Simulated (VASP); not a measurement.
# Mo (Fm-3m) in VASP: a series of runs, part 2 of 2

VASP 6.6.1. The steps go on from the part before.

**4. Single point, PBE (volume scaled by 1.02)**

INCAR reads:

```
PREC = Accurate
ENCUT = 520
EDIFF = 1E-6
ISMEAR = -1
SIGMA = 0.05
LREAL = F
LASPH = T
NELM = 80
ALGO = Normal
ISIF = 2
LWAVE = F
LCHARG = F
GGA = PE
NBANDS = 13
```

KPOINTS reads:

```
Automatic mesh
0
Gamma
  18 18 18
```

POSCAR reads:

```
Mo
1.0
    0.0000000000      2.0143006544      2.0143006544
    2.0143006544      0.0000000000      2.0143006544
    2.0143006544      2.0143006544      0.0000000000
Mo
1
Direct
    0.0000000000      0.0000000000      0.0000000000
```

Potentials or basis: VASP PAW PBE potentials, release 64 (Mo_sv).

Started as:

```
$ cat potpaw_PBE.64/Mo_sv/POTCAR > POTCAR
$ mpirun -np 1 vasp_std > vasp.out
```

OUTCAR:

```text
PREC = Accurate
   ENCUT = 520
   EDIFF = 1E-6
   ISMEAR = -1
   LREAL = F
   LASPH = T
   NELM = 80
   ISIF = 2
   GGA = PE

 ion  position               nearest neighbor table
   1  0.000  0.000  0.000-

  LATTYP: Found a face centered cubic cell.
 ALAT       =     4.0286013088

  Lattice vectors:

 A1 = (   0.0000000000,   2.0143006544,   2.0143006544)
 A2 = (   2.0143006544,   0.0000000000,   2.0143006544)
 A3 = (   2.0143006544,   2.0143006544,   0.0000000000)

Analysis of symmetry for initial positions (statically):
=====================================================================
 Subroutine PRICEL returns:
 Original cell was already a primitive cell.

 Routine SETGRP: Setting up the symmetry group for a
 face centered cubic supercell.

 Subroutine GETGRP returns: Found 48 space group operations
 (whereof 48 operations were pure point group operations)
 out of a pool of 48 trial point group operations.

The static configuration has the point symmetry O_h .

Analysis of symmetry for dynamics (positions and initial velocities):
=====================================================================
 Subroutine PRICEL returns:
 Original cell was already a primitive cell.

 Routine SETGRP: Setting up the symmetry group for a
 face centered cubic supercell.

 Subroutine GETGRP returns: Found 48 space group operations
 (whereof 48 operations were pure point group operations)
 out of a pool of 48 trial point group operations.

The dynamic configuration has the point symmetry O_h .

 Subroutine INISYM returns: Found 48 space group operations
 (whereof 48 operations are pure point group operations),
 and found     1 'primitive' translations

----------------------------------------------------------------------------------------

                                     Primitive cell

  volume of cell :      16.3457

  direct lattice vectors                    reciprocal lattice vectors
     0.000000000  2.014300654  2.014300654    -0.248225109  0.248225109  0.248225109
     2.014300654  0.000000000  2.014300654     0.248225109 -0.248225109  0.248225109
     2.014300654  2.014300654  0.000000000     0.248225109  0.248225109 -0.248225109

  length of vectors
     2.848651304  2.848651304  2.848651304     0.429938501  0.429938501  0.429938501

  position of ions in fractional coordinates (direct lattice)
     0.000000000  0.000000000  0.000000000

  ion indices of the primitive-cell ions
   primitive index   ion index
                 1           1

----------------------------------------------------------------------------------------

 KPOINTS: Automatic mesh

Automatic generation of k-mesh.
 Grid dimensions read from file:
 generate k-points for:   18   18   18

 Generating k-lattice:

  Cartesian coordinates                     Fractional coordinates (reciprocal lattice)
    -0.013790284  0.013790284  0.013790284     0.055555556  0.000000000  0.000000000
     0.013790284 -0.013790284  0.013790284     0.000000000  0.055555556  0.000000000
     0.013790284  0.013790284 -0.013790284     0.000000000  0.000000000  0.055555556

  Length of vectors
     0.023885472  0.023885472  0.023885472

  Shift w.r.t. Gamma in fractional coordinates (k-lattice)
     0.000000000  0.000000000  0.000000000

 Subroutine IBZKPT returns following result:
 ===========================================

 Found    195 irreducible k-points:

 Following reciprocal coordinates:
            Coordinates               Weight
  0.000000  0.000000  0.000000      1.000000
  0.055556  0.000000  0.000000      8.000000
  0.111111  0.000000  0.000000      8.000000
  0.166667  0.000000  0.000000      8.000000
  0.222222  0.000000  0.000000      8.000000
  0.277778  0.000000  0.000000      8.000000
[... 16 lines left out ...]
 -0.277778  0.055556  0.000000     24.000000
 -0.222222  0.055556  0.000000     24.000000
 [... further k-points ...]
   k-points           NKPTS =    195   k-points in BZ     NKDIM =    195   number of bands    NBANDS=     13
   number of dos      NEDOS =    301   number of ions     NIONS =      1
   total plane-waves  NPLWV =  13824
   dimension x,y,z NGX =    24 NGY =   24 NGZ =   24
   dimension x,y,z NGXF=    48 NGYF=   48 NGZF=   48
   ions per type =               1
   NGX,Y,Z   is equivalent  to a cutoff of  14.01, 14.01, 14.01 a.u.
   NGXF,Y,Z  is equivalent  to a cutoff of  28.01, 28.01, 28.01 a.u.
 SYSTEM =  unknown system
   PREC   = accura    normal or accurate (medium, high low for compatibility)
   ISTART =      0    job   : 0-new  1-cont  2-samecut
   ICHARG =      2    charge: 1-file 2-atom 10-const
   ISPIN  =      1    spin polarized calculation?
   LNONCOLLINEAR =      F non collinear calculations
   LSORBIT =      F    spin-orbit coupling
   LASPH  =      T    aspherical Exc in radial PAW
   ENCUT  =  520.0 eV  38.22 Ry    6.18 a.u.   5.30  5.30  5.30*2*pi/ulx,y,z
   NELM   =     80;   NELMIN=  2; NELMDL= -5     # of ELM steps
   EDIFF  = 0.1E-05   stopping-criterion for ELM
   LREAL  =      F    real-space projection
   EDIFFG = 0.1E-04   stopping-criterion for IOM
   NSW    =      0    number of steps for IOM
   IBRION =     -1    ionic relax: 0-MD 1-quasi-New 2-CG
   NFREE  =      0    steps in history (QN), initial steepest desc. (CG)
   ISIF   =      2    stress and relaxation
   ISYM   =      2    0-nonsym 1-usesym 2-fastsym
   POTIM  = 0.5000    time-step for ionic-motion
   TEBEG  =    0.0;   TEEND  =   0.0 temperature during run
   PSTRESS=    0.0 pullay stress
   NELECT =      14.0000    total number of electrons
   NUPDOWN=      -1.0000    fix difference up-down
   EMIN   =  10.00;   EMAX   =-10.00  energy-range for DOS
   EFERMI =   0.00;   METHOD = LEGACY
   ISMEAR =    -1;   SIGMA  =   0.05  broadening in eV -4-tet -1-fermi 0-gaus
   EFERMI_NEDOS =   21; number of points for ismear=-14 and -15
   IALGO  =     38    algorithm
   IMIX   =      4    mixing-type and parameters
     AMIX     =   0.40;   BMIX     =  1.00
     AMIX_MAG =   1.60;   BMIX_MAG =  1.00
  volume/ion in A,a.u.               =      16.35       110.31
  Fermi-wavevector in a.u.,A,eV,Ry     =   1.554712  2.937979 32.887032  2.417129
  Thomas-Fermi vector in A             =   2.658758
   LORBIT       =      0    0 simple, 1 ext, 2 COOP (PROOUT), +10 PAW based schemes
   GGA     = PE    functional components
   LHFCALC =     F    Hartree Fock is set to
   AEXX    =    0.0000 exact exchange contribution
   IVDW    =     0    specifies the selected vdW correction
   LEPSILON=     F    determine dielectric tensor
   LRPA    =     F    only Hartree local field effects (RPA)
 non-spin polarized calculation
  energy-cutoff  :      520.00
  volume of cell :       16.35
 maximum number of plane-waves:       459
 NGX is ok and might be reduce to    24
   NGX = 11   NGY = 11   NGZ = 11

 number of electron      14.0000001 magnetization

 Free energy of the ion-electron system (eV)
  ---------------------------------------------------
  ext. energy  EPLUGINS =         0.00000000
  ---------------------------------------------------
  free energy    TOTEN  =       -10.51466869 eV

  energy without entropy =      -10.50412767  energy(sigma->0) =      -10.50939818

 E-fermi :  11.4726     XC(G=0): -13.1219

 val. band max:       11.4637967010   @ k =  -0.3333   0.1667   0.0000
 cond. band min:      11.4814088051   @ k =   0.3333   0.1111   0.0000
 fundamental gap:      0.0176121041
 Fermi energy:        11.4725766332

 k-point     1 :       0.0000    0.0000    0.0000
  band No.  band energies     occupation
      1     -49.2404      2.00000
      2     -22.6245      2.00000
      3     -22.6245      2.00000
      4     -22.6245      2.00000
      5       4.8090      2.00000
      6      10.7983      2.00000
      7      10.7983      2.00000
      8      10.7983      2.00000
      9      13.3971      0.00000
     10      13.3971      0.00000
     11      24.5685      0.00000
     12      29.7276      0.00000
     13      29.7276      0.00000

 k-point     2 :       0.0556    0.0000    0.0000
  band No.  band energies     occupation
      1     -49.2342      2.00000
      2     -22.6636      2.00000
      3     -22.6294      2.00000
      4     -22.6294      2.00000
      5       4.9327      2.00000
      6      10.7141      2.00000
      7      10.8545      1.99999
      8      10.8545      1.99999
      9      13.3521      0.00000
     10      13.3521      0.00000
     11      24.8055      0.00000
[... 339 lines left out ...]
 k-point    24 :      -0.2222    0.0556    0.0000
  band No.  band energies     occupation
      1     -49.1397      2.00000
      2     -23.2208      2.00000
      3     -22.7416      2.00000
      4     -22.6875      2.00000
      5       6.6795      2.00000
      6      10.0506      2.00000
      7      11.1814      1.99410
      8      11.2861      1.95314
      9      13.0426      0.00000
     10      13.9014      0.00000
     11      25.3402      0.00000
     12      27.7696      0.00000
     13      32.3508      0.00000

 [... further k-points ...]
[... 5 lines left out ...]
  --------------------------------------------------------------------------------------
  -------------------------------------------------------------------------------------
  Total       -0.4178960     -0.4178960     -0.4178960     -0.0000000      0.0000000     -0.0000000
  in kB      -40.9615062    -40.9615062    -40.9615062     -0.0000000      0.0000000     -0.0000000
  external PRESSURE =     -40.9615062 kB  Pullay stress =       0.0000000 kB

 VOLUME and BASIS-vectors are now :
 -----------------------------------------------------------------------------
  energy-cutoff  :      520.00
  volume of cell :       16.35
      direct lattice vectors                 reciprocal lattice vectors
     0.000000000  2.014300654  2.014300654    -0.248225109  0.248225109  0.248225109
     2.014300654  0.000000000  2.014300654     0.248225109 -0.248225109  0.248225109
     2.014300654  2.014300654  0.000000000     0.248225109  0.248225109 -0.248225109

 POSITION                                       TOTAL-FORCE (eV/Angst)
 -----------------------------------------------------------------------------------
      0.00000      0.00000      0.00000         0.000000      0.000000      0.000000
 -----------------------------------------------------------------------------------
    total drift:                               -0.000000     -0.000000     -0.000000

  FREE ENERGIE OF THE ION-ELECTRON SYSTEM (eV)
  ---------------------------------------------------
  free  energy   TOTEN  =       -10.5146686887 eV

  energy  without entropy=      -10.5041276705  energy(sigma->0) =      -10.50939818
```

OSZICAR:

```text
N       E                     dE             d eps       ncg     rms          rms(c)
DAV:   1     0.919130444661E+02    0.91913E+02   -0.80220E+03  5115   0.110E+03
DAV:   2    -0.100074772244E+02   -0.10192E+03   -0.98420E+02  5820   0.311E+02
DAV:   3    -0.111363818227E+02   -0.11289E+01   -0.11249E+01  5675   0.325E+01
DAV:   4    -0.111390591302E+02   -0.26773E-02   -0.26772E-02  5620   0.192E+00
DAV:   5    -0.111390777729E+02   -0.18643E-04   -0.18643E-04  5825   0.140E-01    0.128E+01
DAV:   6    -0.105878636681E+02    0.55121E+00   -0.73052E-01  5225   0.102E+01    0.333E+00
DAV:   7    -0.105183675104E+02    0.69496E-01   -0.12824E-01  5710   0.404E+00    0.834E-01
DAV:   8    -0.105146097820E+02    0.37577E-02   -0.37421E-03  5185   0.772E-01    0.158E-01
DAV:   9    -0.105146567457E+02   -0.46964E-04   -0.93037E-05  6060   0.117E-01    0.698E-02
DAV:  10    -0.105146684183E+02   -0.11673E-04   -0.11519E-05  5260   0.386E-02    0.816E-03
DAV:  11    -0.105146686887E+02   -0.27040E-06   -0.11419E-07  3005   0.333E-03
   1 F= -.10514669E+02 E0= -.10509398E+02  d E =-.105410E-01
```

It took 93 s on 1 thread of AMD EPYC 7R13, shared host; peak memory 0.14 GiB.

Results:

```yaml
Free_energy: -10.5147 eV
Pressure: -4.1 GPa
Band_gap_on_the_k_mesh: zero (band 7 reaches 15.35 eV, above the bottom of band 8 at 10.80 eV)
```

**5. Single point, PBE (volume scaled by 1.06)**

INCAR reads:

```
ALGO = Normal ; EDIFF = 1E-7
ENCUT = 520 ; GGA = PE
ISIF = 2 ; ISMEAR = -1
LASPH = True ; LCHARG = True
LELF = True ; LREAL = False
LVHAR = True ; LWAVE = False
NBANDS = 13 ; NELM = 80
PREC = Accurate ; SIGMA = 0.05
```

KPOINTS reads:

```
k-points
0
Gamma
  18 18 18
```

POSCAR reads:

```
Mo
1.0
    0.0000000000      2.0402944976      2.0402944976
    2.0402944976      0.0000000000      2.0402944976
    2.0402944976      2.0402944976      0.0000000000
Mo
1
Direct
    0.0000000000      0.0000000000      0.0000000000
```

Potentials or basis: VASP PAW PBE potentials, release 64 (Mo_sv).

Started as:

```
$ cat potpaw_PBE.64/Mo_sv/POTCAR > POTCAR
$ mpirun -np 1 vasp_std > vasp.out
```

OUTCAR:

```text
EDIFF = 1E-7
   ENCUT = 520
   GGA = PE
   ISIF = 2
   ISMEAR = -1
   LASPH = True
   LREAL = False
   NELM = 80
   PREC = Accurate

 ion  position               nearest neighbor table
   1  0.000  0.000  0.000-

  LATTYP: Found a face centered cubic cell.
 ALAT       =     4.0805889952

  Lattice vectors:

 A1 = (   0.0000000000,   2.0402944976,   2.0402944976)
 A2 = (   2.0402944976,   0.0000000000,   2.0402944976)
 A3 = (   2.0402944976,   2.0402944976,   0.0000000000)

[... 560 lines left out ...]
     12      26.8521      0.00000
     13      31.3549      0.00000

 [... further k-points ...]

------------------------ aborting loop because EDIFF is reached ----------------------------------------

  FORCE on cell =-STRESS in cart. coord.  units (eV):
  Direction    XX          YY          ZZ          XY          YZ          ZX
  --------------------------------------------------------------------------------------
  -------------------------------------------------------------------------------------
  Total       -1.2722918     -1.2722918     -1.2722918     -0.0000000     -0.0000000      0.0000000
  in kB     -120.0020669   -120.0020669   -120.0020669     -0.0000000     -0.0000000      0.0000000
  external PRESSURE =    -120.0020669 kB  Pullay stress =       0.0000000 kB

 VOLUME and BASIS-vectors are now :
 -----------------------------------------------------------------------------
  energy-cutoff  :      520.00
  volume of cell :       16.99
      direct lattice vectors                 reciprocal lattice vectors
     0.000000000  2.040294498  2.040294498    -0.245062662  0.245062662  0.245062662
     2.040294498  0.000000000  2.040294498     0.245062662 -0.245062662  0.245062662
     2.040294498  2.040294498  0.000000000     0.245062662  0.245062662 -0.245062662

 POSITION                                       TOTAL-FORCE (eV/Angst)
 -----------------------------------------------------------------------------------
      0.00000      0.00000      0.00000         0.000000      0.000000     -0.000000
 -----------------------------------------------------------------------------------
    total drift:                               -0.000000      0.000000     -0.000000

  FREE ENERGIE OF THE ION-ELECTRON SYSTEM (eV)
  ---------------------------------------------------
  free  energy   TOTEN  =       -10.4821946210 eV

  energy  without entropy=      -10.4708960493  energy(sigma->0) =      -10.47654534
```

Wall time 2.1 min (1 thread of AMD EPYC 7R13, shared host); peak memory 0.14 GiB.

What came out:

| Property | Result |
| --- | --- |
| Free energy | -10.4822 eV |
| Pressure | -12.0 GPa |
| Band gap on the k mesh | zero (band 7 reaches 14.58 eV, above the bottom of band 8 at 10.28 eV) |

Levels at points of the mesh, in eV from the Fermi level:
| k point | band 3 | band 4 | band 5 | band 6 | band 7 | band 8 | band 9 | band 10 | band 11 | band 12 |
| --- | --- | --- | --- | --- | --- | --- | --- | --- | --- | --- |
| (0.00, 0.00, 0.00) | -34.20 | -34.20 | -6.54 | -0.63 | -0.63 | -0.63 | 1.83 | 1.83 | 13.06 | 18.04 |
| (0.50, 0.00, 0.00) | -34.34 | -34.34 | -4.32 | -0.79 | -0.79 | 1.37 | 3.71 | 3.71 | 10.27 | 12.72 |
| (0.50, 0.50, 0.00) | -34.58 | -34.58 | -4.57 | -3.93 | 3.67 | 3.70 | 4.24 | 4.24 | 12.01 | 12.01 |

**6. Summary**

```tsv
cell	gap on the mesh (eV)	pressure (GPa)
a = 2.811 Å, angles 60.0°, 1 atom	none	5.6
a = 2.830 Å, angles 60.0°, 1 atom	none	0.5
a = 2.849 Å, angles 60.0°, 1 atom	none	-4.1
a = 2.885 Å, angles 60.0°, 1 atom	none	-12.0
```

Alike in all rows: task single point; level PBE; potentials or basis VASP PAW PBE potentials, release 64 (Mo_sv); no spin polarisation; k mesh 18 × 18 × 18; cutoff (eV) 520; smearing fermi-dirac 0.05 eV.

Total energies depend on the potentials used, so only differences within one code and one set of settings carry meaning.
